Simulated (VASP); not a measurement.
ZrO2, 12 atoms in the cell. The cell holds a wire or tube with vacuum around it, 12 atoms: a = 12.800 Å, b = 14.400 Å, c = 5.467 Å, α = 90.00°, β = 90.00°, γ = 90.00°. 

```yaml
Program: VASP 6.6.1
Task: single point
Functional: PBE
Potentials_or_basis: VASP PAW PBE potentials, release 64 (Zr_sv, O)
Cutoff: 520 eV
k_mesh: 1 × 1 × 7
Occupations: gaussian, width 0.05 eV
Spin: no spin polarisation
Dipole_correction: no
Further_INCAR_settings: ALGO = Normal; EDIFF = 1e-06; NBANDS = 60
```

Potentials or basis: VASP PAW PBE potentials, release 64 (Zr_sv, O).

Command:

```console
$ cat potpaw_PBE.64/Zr_sv/POTCAR potpaw_PBE.64/O/POTCAR > POTCAR
$ mpirun -np 1 vasp_std > vasp.out
```

Hardware: 1 thread of Oxide Virtual Turin-like Processor (shared host).

**Question.** How long does it take, and how much memory?

**Answer.** Run time: 15 min on 1 thread of Oxide Virtual Turin-like Processor, with other jobs on the host, peak memory 0.85 GiB. Counts: scf iterations 25, k points 4.
